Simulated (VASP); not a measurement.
# Rb3W (Pm-3m) in VASP: a series of runs

Runs on Rb3W. Level: PBE. Tasks: single point, relaxation of cell and atoms.

All numbers are computed with VASP 6.6.1; they aren't measurements. Logs are shortened: lines on timing, memory, paths and dates and some standing lists are left out, and cuts for length are marked.

### 1 The cell of the first run

The structure is cubic, space group Pm-3m (No. 221). The conventional cell has a = 5.142 Å, b = 5.142 Å, c = 5.142 Å, α = 90.00°, β = 90.00°, γ = 90.00°. Within 4.8 Å of Rb (site symmetry 4/mmm) lie 8 Rb at 3.64 Å and 4 W at 3.64 Å. Within 4.8 Å of W (site symmetry m-3m) lie 12 Rb at 3.64 Å.

### 2 Single point, PBE

INCAR reads:

```
SYSTEM = Rb3W
PREC = Accurate ; ENCUT = 520
EDIFF = 1E-6 ; ISMEAR = 0
SIGMA = 0.1 ; LREAL = .FALSE.
LASPH = .TRUE. ; NELM = 60
ALGO = Normal ; ISIF = 2
LWAVE = .FALSE. ; LCHARG = .FALSE.
GGA = PE ; NBANDS = 28
```

KPOINTS reads:

```
Automatic mesh
0
G
  4 4 4
  0 0 0
```

POSCAR reads:

```
Rb3W
1.0
    5.1423818350      0.0000000000      0.0000000000
    0.0000000000      5.1423818350      0.0000000000
    0.0000000000      0.0000000000      5.1423818350
Rb W
3 1
Direct
    0.0000000000      0.5000000000      0.5000000000
    0.5000000000      0.0000000000      0.5000000000
    0.5000000000      0.5000000000      0.0000000000
    0.0000000000      0.0000000000      0.0000000000
```

Potentials or basis: VASP PAW PBE potentials, release 64 (Rb_sv, W_sv).

Run with:

```
$ cat potpaw_PBE.64/Rb_sv/POTCAR potpaw_PBE.64/W_sv/POTCAR > POTCAR
$ mpirun -np 1 vasp_std > vasp.out
```

OUTCAR:

```text
SYSTEM = Rb3W
   PREC = Accurate
   ENCUT = 520
   EDIFF = 1E-6
   ISMEAR = 0
   LREAL = .FALSE.
   LASPH = .TRUE.
   NELM = 60
   ISIF = 2
   GGA = PE

 ion  position               nearest neighbor table
   1  0.000  0.500  0.500-   2 3.64   3 3.64   4 3.64   3 3.64   4 3.64   2 3.64   4 3.64   4 3.64
                             2 3.64   3 3.64   3 3.64   2 3.64
   2  0.500  0.000  0.500-   1 3.64   3 3.64   4 3.64   3 3.64   4 3.64   1 3.64   3 3.64   3 3.64
                             1 3.64   4 3.64   4 3.64   1 3.64
   3  0.500  0.500  0.000-   1 3.64   2 3.64   4 3.64   1 3.64   2 3.64   2 3.64   4 3.64   2 3.64
                             1 3.64   4 3.64   1 3.64   4 3.64
   4  0.000  0.000  0.000-   1 3.64   2 3.64   3 3.64   1 3.64   2 3.64   1 3.64   3 3.64   1 3.64
                             2 3.64   3 3.64   2 3.64   3 3.64

  LATTYP: Found a simple cubic cell.
 ALAT       =     5.1423818350

  Lattice vectors:

 A1 = (   5.1423818350,   0.0000000000,   0.0000000000)
 A2 = (   0.0000000000,   5.1423818350,   0.0000000000)
 A3 = (   0.0000000000,   0.0000000000,   5.1423818350)

Analysis of symmetry for initial positions (statically):
=====================================================================
 Subroutine PRICEL returns:
 Original cell was already a primitive cell.

 Routine SETGRP: Setting up the symmetry group for a
 simple cubic supercell.

 Subroutine GETGRP returns: Found 48 space group operations
 (whereof 48 operations were pure point group operations)
 out of a pool of 48 trial point group operations.

The static configuration has the point symmetry O_h .

Analysis of symmetry for dynamics (positions and initial velocities):
=====================================================================
 Subroutine PRICEL returns:
 Original cell was already a primitive cell.

 Routine SETGRP: Setting up the symmetry group for a
 simple cubic supercell.

 Subroutine GETGRP returns: Found 48 space group operations
 (whereof 48 operations were pure point group operations)
 out of a pool of 48 trial point group operations.

The dynamic configuration has the point symmetry O_h .

 Subroutine INISYM returns: Found 48 space group operations
 (whereof 48 operations are pure point group operations),
 and found     1 'primitive' translations

----------------------------------------------------------------------------------------

                                     Primitive cell

  volume of cell :     135.9856

  direct lattice vectors                    reciprocal lattice vectors
     5.142381835  0.000000000  0.000000000     0.194462417  0.000000000  0.000000000
     0.000000000  5.142381835  0.000000000     0.000000000  0.194462417  0.000000000
     0.000000000  0.000000000  5.142381835     0.000000000  0.000000000  0.194462417

  length of vectors
     5.142381835  5.142381835  5.142381835     0.194462417  0.194462417  0.194462417

  position of ions in fractional coordinates (direct lattice)
     0.000000000  0.500000000  0.500000000
     0.500000000  0.000000000  0.500000000
     0.500000000  0.500000000  0.000000000
     0.000000000  0.000000000  0.000000000

  ion indices of the primitive-cell ions
   primitive index   ion index
                 1           1
                 2           2
                 3           3
                 4           4

----------------------------------------------------------------------------------------

 KPOINTS: Automatic mesh

Automatic generation of k-mesh.
 Grid dimensions read from file:
 generate k-points for:    4    4    4

 Generating k-lattice:

  Cartesian coordinates                     Fractional coordinates (reciprocal lattice)
     0.048615604  0.000000000  0.000000000     0.250000000  0.000000000  0.000000000
     0.000000000  0.048615604  0.000000000     0.000000000  0.250000000  0.000000000
     0.000000000  0.000000000  0.048615604     0.000000000  0.000000000  0.250000000

  Length of vectors
     0.048615604  0.048615604  0.048615604

  Shift w.r.t. Gamma in fractional coordinates (k-lattice)
     0.000000000  0.000000000  0.000000000

 Subroutine IBZKPT returns following result:
 ===========================================

 Found     10 irreducible k-points:

 Following reciprocal coordinates:
            Coordinates               Weight
  0.000000  0.000000  0.000000      1.000000
  0.250000  0.000000  0.000000      6.000000
  0.500000  0.000000  0.000000      3.000000
  0.250000  0.250000  0.000000     12.000000
  0.500000  0.250000  0.000000     12.000000
  0.500000  0.500000  0.000000      3.000000
  0.250000  0.250000  0.250000      8.000000
  0.500000  0.250000  0.250000     12.000000
  0.500000  0.500000  0.250000      6.000000
  0.500000  0.500000  0.500000      1.000000
   k-points           NKPTS =     10   k-points in BZ     NKDIM =     10   number of bands    NBANDS=     28
   number of dos      NEDOS =    301   number of ions     NIONS =      4
   total plane-waves  NPLWV =  64000
   dimension x,y,z NGX =    40 NGY =   40 NGZ =   40
   dimension x,y,z NGXF=    80 NGYF=   80 NGZF=   80
   ions per type =               3   1
   NGX,Y,Z   is equivalent  to a cutoff of  12.93, 12.93, 12.93 a.u.
   NGXF,Y,Z  is equivalent  to a cutoff of  25.86, 25.86, 25.86 a.u.
 SYSTEM =  Rb3W
   PREC   = accura    normal or accurate (medium, high low for compatibility)
   ISTART =      0    job   : 0-new  1-cont  2-samecut
   ICHARG =      2    charge: 1-file 2-atom 10-const
   ISPIN  =      1    spin polarized calculation?
   LNONCOLLINEAR =      F non collinear calculations
   LSORBIT =      F    spin-orbit coupling
   LASPH  =      T    aspherical Exc in radial PAW
   ENCUT  =  520.0 eV  38.22 Ry    6.18 a.u.   9.56  9.56  9.56*2*pi/ulx,y,z
   NELM   =     60;   NELMIN=  2; NELMDL= -5     # of ELM steps
   EDIFF  = 0.1E-05   stopping-criterion for ELM
   LREAL  =      F    real-space projection
   EDIFFG = 0.1E-04   stopping-criterion for IOM
   NSW    =      0    number of steps for IOM
   IBRION =     -1    ionic relax: 0-MD 1-quasi-New 2-CG
   NFREE  =      0    steps in history (QN), initial steepest desc. (CG)
   ISIF   =      2    stress and relaxation
   ISYM   =      2    0-nonsym 1-usesym 2-fastsym
   POTIM  = 0.5000    time-step for ionic-motion
   TEBEG  =    0.0;   TEEND  =   0.0 temperature during run
   PSTRESS=    0.0 pullay stress
   NELECT =      41.0000    total number of electrons
   NUPDOWN=      -1.0000    fix difference up-down
   EMIN   =  10.00;   EMAX   =-10.00  energy-range for DOS
   EFERMI =   0.00;   METHOD = LEGACY
   ISMEAR =     0;   SIGMA  =   0.10  broadening in eV -4-tet -1-fermi 0-gaus
   EFERMI_NEDOS =   21; number of points for ismear=-14 and -15
   IALGO  =     38    algorithm
   IMIX   =      4    mixing-type and parameters
     AMIX     =   0.40;   BMIX     =  1.00
     AMIX_MAG =   1.60;   BMIX_MAG =  1.00
  volume/ion in A,a.u.               =      34.00       229.42
  Fermi-wavevector in a.u.,A,eV,Ry     =   1.097754  2.074455 16.395897  1.205064
  Thomas-Fermi vector in A             =   2.234120
   LORBIT       =      0    0 simple, 1 ext, 2 COOP (PROOUT), +10 PAW based schemes
   GGA     = PE    functional components
   LHFCALC =     F    Hartree Fock is set to
   AEXX    =    0.0000 exact exchange contribution
   IVDW    =     0    specifies the selected vdW correction
   LEPSILON=     F    determine dielectric tensor
   LRPA    =     F    only Hartree local field effects (RPA)
 non-spin polarized calculation
 Gauss-broadening in eV      SIGMA  =   0.10
  energy-cutoff  :      520.00
  volume of cell :      135.99
 maximum number of plane-waves:      3743
 NGX is ok and might be reduce to    40

 number of electron      41.0000002 magnetization

 Free energy of the ion-electron system (eV)
  ---------------------------------------------------
  ext. energy  EPLUGINS =         0.00000000
  ---------------------------------------------------
  free energy    TOTEN  =        -7.07689759 eV

  energy without entropy =       -7.00694548  energy(sigma->0) =       -7.04192153

 E-fermi :   3.0058     XC(G=0):  -8.7484

 val. band max:        3.0009032030   @ k =   0.2500   0.2500   0.2500
 cond. band min:       3.0066386713   @ k =   0.5000   0.2500   0.2500
 fundamental gap:      0.0057354683
 Fermi energy:         3.0057621803

 k-point     1 :       0.0000    0.0000    0.0000
  band No.  band energies     occupation
      1     -70.5310      2.00000
      2     -34.7315      2.00000
      3     -34.7315      2.00000
      4     -34.7315      2.00000
      5     -25.2743      2.00000
      6     -25.0330      2.00000
[... 20 lines left out ...]
     27       6.7092      0.00000
     28       6.7092      0.00000

 k-point     2 :       0.2500    0.0000    0.0000
  band No.  band energies     occupation
      1     -70.5310      2.00000
      2     -34.7318      2.00000
      3     -34.7315      2.00000
      4     -34.7315      2.00000
      5     -25.2435      2.00000
      6     -25.0638      2.00000
[... 20 lines left out ...]
     27       6.1724      0.00000
     28       7.2076      0.00000

 k-point     3 :       0.5000    0.0000    0.0000
  band No.  band energies     occupation
      1     -70.5310      2.00000
      2     -34.7320      2.00000
      3     -34.7315      2.00000
      4     -34.7315      2.00000
      5     -25.1934      2.00000
      6     -25.1139      2.00000
[... 20 lines left out ...]
     27       5.9198      0.00000
     28       7.7170      0.00000

 k-point     4 :       0.2500    0.2500    0.0000
  band No.  band energies     occupation
      1     -70.5310      2.00000
      2     -34.7317      2.00000
      3     -34.7317      2.00000
      4     -34.7315      2.00000
      5     -25.2161      2.00000
      6     -25.0727      2.00000
[... 20 lines left out ...]
     27       6.4689      0.00000
     28       6.6778      0.00000

 k-point     5 :       0.5000    0.2500    0.0000
  band No.  band energies     occupation
      1     -70.5310      2.00000
      2     -34.7320      2.00000
      3     -34.7317      2.00000
      4     -34.7315      2.00000
      5     -25.1696      2.00000
      6     -25.1128      2.00000
[... 20 lines left out ...]
     27       6.1646      0.00000
     28       6.7244      0.00000

 k-point     6 :       0.5000    0.5000    0.0000
  band No.  band energies     occupation
      1     -70.5310      2.00000
      2     -34.7319      2.00000
      3     -34.7319      2.00000
      4     -34.7315      2.00000
      5     -25.1129      2.00000
      6     -25.1118      2.00000
[... 20 lines left out ...]
     27       6.1230      0.00000
     28       6.1231      0.00000

 k-point     7 :       0.2500    0.2500    0.2500
  band No.  band energies     occupation
      1     -70.5310      2.00000
      2     -34.7317      2.00000
      3     -34.7317      2.00000
      4     -34.7317      2.00000
      5     -25.1931      2.00000
      6     -25.0721      2.00000
[... 20 lines left out ...]
     27       6.4769      0.00000
     28       6.7908      0.00000

 k-point     8 :       0.5000    0.2500    0.2500
  band No.  band energies     occupation
      1     -70.5310      2.00000
      2     -34.7319      2.00000
      3     -34.7317      2.00000
      4     -34.7317      2.00000
      5     -25.1524      2.00000
      6     -25.1120      2.00000
[... 20 lines left out ...]
     27       6.3733      0.00000
     28       6.5502      0.00000

 k-point     9 :       0.5000    0.5000    0.2500
  band No.  band energies     occupation
      1     -70.5310      2.00000
      2     -34.7319      2.00000
      3     -34.7319      2.00000
      4     -34.7317      2.00000
      5     -25.1118      2.00000
      6     -25.1113      2.00000
[... 20 lines left out ...]
     27       6.0119      0.00000
     28       6.0119      0.00000

 k-point    10 :       0.5000    0.5000    0.5000
  band No.  band energies     occupation
      1     -70.5310      2.00000
      2     -34.7318      2.00000
      3     -34.7318      2.00000
      4     -34.7318      2.00000
      5     -25.1108      2.00000
      6     -25.1108      2.00000
[... 20 lines left out ...]
     27       5.5696      0.00000
     28       5.5696      0.00000

------------------------ aborting loop because EDIFF is reached ----------------------------------------

  FORCE on cell =-STRESS in cart. coord.  units (eV):
  Direction    XX          YY          ZZ          XY          YZ          ZX
  --------------------------------------------------------------------------------------
  -------------------------------------------------------------------------------------
  Total        3.4752860      3.4752860      3.4752860      0.0000000      0.0000000      0.0000000
  in kB       40.9456876     40.9456876     40.9456876      0.0000000      0.0000000      0.0000000
  external PRESSURE =      40.9456876 kB  Pullay stress =       0.0000000 kB

 VOLUME and BASIS-vectors are now :
 -----------------------------------------------------------------------------
  energy-cutoff  :      520.00
  volume of cell :      135.99
      direct lattice vectors                 reciprocal lattice vectors
     5.142381835  0.000000000  0.000000000     0.194462417  0.000000000  0.000000000
     0.000000000  5.142381835  0.000000000     0.000000000  0.194462417  0.000000000
     0.000000000  0.000000000  5.142381835     0.000000000  0.000000000  0.194462417

 POSITION                                       TOTAL-FORCE (eV/Angst)
 -----------------------------------------------------------------------------------
      0.00000      2.57119      2.57119         0.000000      0.000000      0.000000
      2.57119      0.00000      2.57119         0.000000      0.000000      0.000000
      2.57119      2.57119      0.00000         0.000000      0.000000      0.000000
      0.00000      0.00000      0.00000         0.000000      0.000000      0.000000
 -----------------------------------------------------------------------------------
    total drift:                                0.000000     -0.000000     -0.000000

  FREE ENERGIE OF THE ION-ELECTRON SYSTEM (eV)
  ---------------------------------------------------
  free  energy   TOTEN  =        -7.0768975903 eV

  energy  without entropy=       -7.0069454774  energy(sigma->0) =       -7.04192153
```

Wall time 38 s (1 thread of Intel Xeon Platinum 8488C (Sapphire Rapids), shared host); peak memory 0.25 GiB.

Results:

| Quantity | Value |
| --- | --- |
| Free energy | -7.0769 eV |
| Pressure | 4.1 GPa |
| Band gap on the k mesh | zero (an odd number of electrons rules out a gap without spin polarisation) |

Caveat: the cell stands under pressure; spin-orbit coupling is left out, which moves the levels of the heavy elements.

(Part 1 of 2 ends here.)
